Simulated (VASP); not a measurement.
# Sn (Immm) in VASP: single point with PBEsol+D3(BJ)

Aim: the single point of Sn with PBEsol+D3(BJ).

Program: VASP 6.6.1. These are calculated values, not measurements. Logs are shortened: lines on timing, memory, paths and dates and some standing lists are left out, and cuts for length are marked.

## 1. The cell of the first run

It takes space group Immm (No. 71, orthorhombic). Conventional cell: a = 3.453 Å, b = 3.551 Å, c = 5.051 Å, α = 90.00°, β = 90.00°, γ = 90.00°. Within 4.5 Å of Sn (site symmetry mmm) lie 12 Sn at 3.45 to 3.55 Å.

## 2. Single point, PBEsol+D3(BJ) (strain +0.000 along x and y, +0.080 along z)

The input, INCAR:

```
PREC = Accurate
ENCUT = 520
EDIFF = 1E-6
ISMEAR = 0
SIGMA = 0.15
LREAL = F
LASPH = T
NELM = 60
ALGO = Fast
ISIF = 2
LWAVE = F
LCHARG = F
GGA = PS
IVDW = 12
NBANDS = 13
```

The input, KPOINTS:

```
regular mesh
0
Gamma
  20 20 20
```

The input, POSCAR:

```
Sn
1.0
   -1.7265390000      1.7755470000      2.5254093600
    1.7265390000     -1.7755470000      2.5254093600
    1.7265390000      1.7755470000     -2.5254093600
Sn
1
Direct
    0.0000000000      0.0000000000      0.0000000000
```

Potentials or basis: VASP PAW PBE potentials, release 64 (Sn_d).

Command:

```
$ cat potpaw_PBE.64/Sn_d/POTCAR > POTCAR
$ mpirun -np 1 vasp_std > vasp.out
```

OUTCAR:

```text
PREC = Accurate
   ENCUT = 520
   EDIFF = 1E-6
   ISMEAR = 0
   LREAL = F
   LASPH = T
   NELM = 60
   ISIF = 2
   GGA = PS
   IVDW = 12
 IVDW          = 12

 ion  position               nearest neighbor table
   1  0.000  0.000  0.000-

  LATTYP: Found a body centered orthorhombic cell.
 ALAT       =     3.4530780000
 B/A-ratio  =     1.0283851103
 C/A-ratio  =     1.4627004429

  Lattice vectors:

 A1 = (  -1.7265390000,   1.7755470000,   2.5254093600)
 A2 = (   1.7265390000,  -1.7755470000,   2.5254093600)
 A3 = (   1.7265390000,   1.7755470000,  -2.5254093600)

Analysis of symmetry for initial positions (statically):
=====================================================================
 Subroutine PRICEL returns:
 Original cell was already a primitive cell.

 Routine SETGRP: Setting up the symmetry group for a
 body centered orthorhombic supercell.

 Subroutine GETGRP returns: Found  8 space group operations
 (whereof  8 operations were pure point group operations)
 out of a pool of  8 trial point group operations.

The static configuration has the point symmetry D_2h.

Analysis of symmetry for dynamics (positions and initial velocities):
=====================================================================
 Subroutine PRICEL returns:
 Original cell was already a primitive cell.

 Routine SETGRP: Setting up the symmetry group for a
 body centered orthorhombic supercell.

 Subroutine GETGRP returns: Found  8 space group operations
 (whereof  8 operations were pure point group operations)
 out of a pool of  8 trial point group operations.

The dynamic configuration has the point symmetry D_2h.

 Subroutine INISYM returns: Found  8 space group operations
 (whereof  8 operations are pure point group operations),
 and found     1 'primitive' translations

----------------------------------------------------------------------------------------

                                     Primitive cell

  volume of cell :      30.9671

  direct lattice vectors                    reciprocal lattice vectors
    -1.726539000  1.775547000  2.525409360     0.000000000  0.281603359  0.197987704
     1.726539000 -1.775547000  2.525409360     0.289596702  0.000000000  0.197987704
     1.726539000  1.775547000 -2.525409360     0.289596702  0.281603359  0.000000000

  length of vectors
     3.537116976  3.537116976  3.537116976     0.344237684  0.350806757  0.403938983

  position of ions in fractional coordinates (direct lattice)
     0.000000000  0.000000000  0.000000000

  ion indices of the primitive-cell ions
   primitive index   ion index
                 1           1

----------------------------------------------------------------------------------------

 KPOINTS: regular mesh

Automatic generation of k-mesh.
 Grid dimensions read from file:
 generate k-points for:   20   20   20

 Generating k-lattice:

  Cartesian coordinates                     Fractional coordinates (reciprocal lattice)
     0.000000000  0.014080168  0.009899385     0.050000000 -0.000000000  0.000000000
     0.014479835  0.000000000  0.009899385     0.000000000  0.050000000  0.000000000
     0.014479835  0.014080168  0.000000000     0.000000000 -0.000000000  0.050000000

  Length of vectors
     0.017211884  0.017540338  0.020196949

  Shift w.r.t. Gamma in fractional coordinates (k-lattice)
     0.000000000  0.000000000  0.000000000

 Subroutine IBZKPT returns following result:
 ===========================================

 Found   1166 irreducible k-points:

 Following reciprocal coordinates:
            Coordinates               Weight
  0.000000  0.000000  0.000000      1.000000
  0.050000  0.000000 -0.000000      4.000000
  0.100000  0.000000  0.000000      4.000000
  0.150000  0.000000 -0.000000      4.000000
  0.200000  0.000000  0.000000      4.000000
  0.250000  0.000000 -0.000000      4.000000
[... 16 lines left out ...]
 -0.450000  0.050000  0.000000      8.000000
 -0.400000  0.050000  0.000000      8.000000
 [... further k-points ...]
   k-points           NKPTS =   1166   k-points in BZ     NKDIM =   1166   number of bands    NBANDS=     13
   number of dos      NEDOS =    301   number of ions     NIONS =      1
   total plane-waves  NPLWV =  21952
   dimension x,y,z NGX =    28 NGY =   28 NGZ =   28
   dimension x,y,z NGXF=    56 NGYF=   56 NGZF=   56
   ions per type =               1
   NGX,Y,Z   is equivalent  to a cutoff of  13.16, 13.16, 13.16 a.u.
   NGXF,Y,Z  is equivalent  to a cutoff of  26.32, 26.32, 26.32 a.u.
 SYSTEM =  unknown system
   PREC   = accura    normal or accurate (medium, high low for compatibility)
   ISTART =      0    job   : 0-new  1-cont  2-samecut
   ICHARG =      2    charge: 1-file 2-atom 10-const
   ISPIN  =      1    spin polarized calculation?
   LNONCOLLINEAR =      F non collinear calculations
   LSORBIT =      F    spin-orbit coupling
   LASPH  =      T    aspherical Exc in radial PAW
   ENCUT  =  520.0 eV  38.22 Ry    6.18 a.u.   6.58  6.58  6.58*2*pi/ulx,y,z
   NELM   =     60;   NELMIN=  2; NELMDL= -5     # of ELM steps
   EDIFF  = 0.1E-05   stopping-criterion for ELM
   LREAL  =      F    real-space projection
   EDIFFG = 0.1E-04   stopping-criterion for IOM
   NSW    =      0    number of steps for IOM
   IBRION =     -1    ionic relax: 0-MD 1-quasi-New 2-CG
   NFREE  =      0    steps in history (QN), initial steepest desc. (CG)
   ISIF   =      2    stress and relaxation
   ISYM   =      2    0-nonsym 1-usesym 2-fastsym
   POTIM  = 0.5000    time-step for ionic-motion
   TEBEG  =    0.0;   TEEND  =   0.0 temperature during run
   PSTRESS=    0.0 pullay stress
   NELECT =      14.0000    total number of electrons
   NUPDOWN=      -1.0000    fix difference up-down
   EMIN   =  10.00;   EMAX   =-10.00  energy-range for DOS
   EFERMI =   0.00;   METHOD = LEGACY
   ISMEAR =     0;   SIGMA  =   0.15  broadening in eV -4-tet -1-fermi 0-gaus
   EFERMI_NEDOS =   21; number of points for ismear=-14 and -15
   IALGO  =     68    algorithm
   IMIX   =      4    mixing-type and parameters
     AMIX     =   0.40;   BMIX     =  1.00
     AMIX_MAG =   1.60;   BMIX_MAG =  1.00
  volume/ion in A,a.u.               =      30.97       208.98
  Fermi-wavevector in a.u.,A,eV,Ry     =   1.256466  2.374376 21.479609  1.578707
  Thomas-Fermi vector in A             =   2.390173
   LORBIT       =      0    0 simple, 1 ext, 2 COOP (PROOUT), +10 PAW based schemes
   GGA     = PS    functional components
   LHFCALC =     F    Hartree Fock is set to
   AEXX    =    0.0000 exact exchange contribution
   IVDW    =    12    specifies the selected vdW correction
   LEPSILON=     F    determine dielectric tensor
   LRPA    =     F    only Hartree local field effects (RPA)
 non-spin polarized calculation
 RMM-DIIS sequential band-by-band and
 Gauss-broadening in eV      SIGMA  =   0.15
  energy-cutoff  :      520.00
  volume of cell :       30.97
 maximum number of plane-waves:       861
   NGX = 13   NGY = 13   NGZ = 13

 number of electron      14.0000002 magnetization

 Free energy of the ion-electron system (eV)
  ---------------------------------------------------
  ext. energy  EPLUGINS =         0.00000000
  ---------------------------------------------------
  free energy    TOTEN  =        -4.14071675 eV

  energy without entropy =       -4.13456396  energy(sigma->0) =       -4.13764035

 E-fermi :   6.5155     XC(G=0):  -9.9045

 val. band max:        6.5150271369   @ k =   0.2500  -0.2500   0.2500
 cond. band min:       6.5254986482   @ k =   0.5000  -0.4500   0.3500
 fundamental gap:      0.0104715113
 Fermi energy:         6.5154565413

 k-point     1 :       0.0000    0.0000    0.0000
  band No.  band energies     occupation
      1     -14.9224      2.00000
      2     -14.9180      2.00000
      3     -14.9057      2.00000
      4     -14.8693      2.00000
      5     -14.8594      2.00000
      6      -3.7659      2.00000
      7      12.8710      0.00000
      8      13.1334      0.00000
      9      13.4300      0.00000
     10      16.9788      0.00000
     11      17.2839      0.00000
     12      17.4159      0.00000
     13      17.9503      0.00000

 k-point     2 :       0.0500    0.0000   -0.0000
  band No.  band energies     occupation
      1     -14.9217      2.00000
      2     -14.9173      2.00000
      3     -14.9044      2.00000
      4     -14.8692      2.00000
      5     -14.8595      2.00000
      6      -3.7210      2.00000
      7      12.4201      0.00000
      8      12.9974      0.00000
      9      13.3687      0.00000
     10      16.5106      0.00000
     11      17.4819      0.00000
     12      18.0627      0.00000
     13      18.2709      0.00000

 k-point     3 :       0.1000    0.0000    0.0000
  band No.  band energies     occupation
      1     -14.9203      2.00000
      2     -14.9151      2.00000
      3     -14.9009      2.00000
      4     -14.8682      2.00000
      5     -14.8592      2.00000
      6      -3.5865      2.00000
      7      11.2657      0.00000
      8      12.8051      0.00000
      9      13.2048      0.00000
     10      16.1762      0.00000
     11      17.7885      0.00000
     12      18.3618      0.00000
     13      19.1566      0.00000

 k-point     4 :       0.1500    0.0000   -0.0000
  band No.  band energies     occupation
      1     -14.9190      2.00000
      2     -14.9121      2.00000
      3     -14.8966      2.00000
      4     -14.8656      2.00000
      5     -14.8577      2.00000
      6      -3.3626      2.00000
      7       9.8945      0.00000
      8      12.5658      0.00000
      9      12.9811      0.00000
     10      15.9366      0.00000
     11      18.0990      0.00000
     12      18.6967      0.00000
     13      19.2583      0.00000

 k-point     5 :       0.2000    0.0000    0.0000
  band No.  band energies     occupation
      1     -14.9178      2.00000
      2     -14.9101      2.00000
      3     -14.8936      2.00000
      4     -14.8601      2.00000
      5     -14.8533      2.00000
      6      -3.0504      2.00000
      7       8.4965      0.00000
      8      12.3108      0.00000
      9      12.7385      0.00000
     10      15.7558      0.00000
     11      17.9863      0.00000
     12      18.6724      0.00000
     13      18.9785      0.00000
[... 257 lines left out ...]
 k-point    22 :       0.5000    0.0500    0.0000
  band No.  band energies     occupation
      1     -14.9184      2.00000
      2     -14.9098      2.00000
      3     -14.9003      2.00000
      4     -14.8176      2.00000
      5     -14.8132      2.00000
      6      -0.2479      2.00000
      7       2.5650      2.00000
      8      11.2348      0.00000
      9      11.5825      0.00000
     10      15.4757      0.00000
     11      16.1086      0.00000
     12      16.8719      0.00000
     13      17.8991      0.00000

 k-point    23 :      -0.4500    0.0500    0.0000
  band No.  band energies     occupation
      1     -14.9173      2.00000
      2     -14.9103      2.00000
      3     -14.8994      2.00000
      4     -14.8212      2.00000
      5     -14.8155      2.00000
      6      -0.6289      2.00000
      7       3.0991      2.00000
      8      11.2382      0.00000
      9      11.6553      0.00000
     10      15.4313      0.00000
     11      16.3215      0.00000
     12      16.9961      0.00000
     13      17.9155      0.00000

 k-point    24 :      -0.4000    0.0500    0.0000
  band No.  band energies     occupation
      1     -14.9156      2.00000
      2     -14.9111      2.00000
      3     -14.8976      2.00000
      4     -14.8284      2.00000
      5     -14.8206      2.00000
      6      -1.1964      2.00000
      7       4.0021      2.00000
      8      11.2713      0.00000
      9      11.8056      0.00000
     10      15.4671      0.00000
     11      16.5718      0.00000
     12      17.1877      0.00000
     13      18.0960      0.00000

 [... further k-points ...]

------------------------ aborting loop because EDIFF is reached ----------------------------------------

 Edisp (eV)   -0.34097

 E8    (eV) :    -0.2401

  FORCE on cell =-STRESS in cart. coord.  units (eV):
  Direction    XX          YY          ZZ          XY          YZ          ZX
  --------------------------------------------------------------------------------------
  -------------------------------------------------------------------------------------
  Total      -1.30164    -1.39584    -1.38178     0.00000     0.00000     0.00000
  in kB     -67.34429   -72.21812   -71.49071     0.00000     0.00000     0.00000
  external pressure =      -70.35 kB  Pullay stress =        0.00 kB

 VOLUME and BASIS-vectors are now :
 -----------------------------------------------------------------------------
  energy-cutoff  :      520.00
  volume of cell :       30.97
      direct lattice vectors                 reciprocal lattice vectors
    -1.726539000  1.775547000  2.525409360     0.000000000  0.281603359  0.197987704
     1.726539000 -1.775547000  2.525409360     0.289596702  0.000000000  0.197987704
     1.726539000  1.775547000 -2.525409360     0.289596702  0.281603359  0.000000000

 POSITION                                       TOTAL-FORCE (eV/Angst)
 -----------------------------------------------------------------------------------
      0.00000      0.00000      0.00000         0.000000      0.000000      0.000000
 -----------------------------------------------------------------------------------
    total drift:                               -0.000000     -0.000000     -0.000000

  FREE ENERGIE OF THE ION-ELECTRON SYSTEM (eV)
  ---------------------------------------------------
  free  energy   TOTEN  =        -4.4816868440 eV

  energy  without entropy=       -4.4755340502  energy(sigma->0) =       -4.47861045
```

Run time: 8.1 min. Hardware: 1 thread of Intel Xeon Platinum 8488C (Sapphire Rapids), shared host; peak memory 0.52 GiB.

Results:

- Free energy: -4.4817 eV
- Pressure: -7.0 GPa
- Band gap on the k mesh: zero (bands 7 and 8 overlap by 8.13 eV)
- Dispersion energy per atom: -0.341 eV

Caveat: the cell differs from its parent crystal (strain +0.000 along x and y, +0.080 along z); the cell stands under tension; the PAW data sets were made with another functional, which shifts forces and pressure a little; spin-orbit coupling is left out, which moves the levels of the heavy elements.
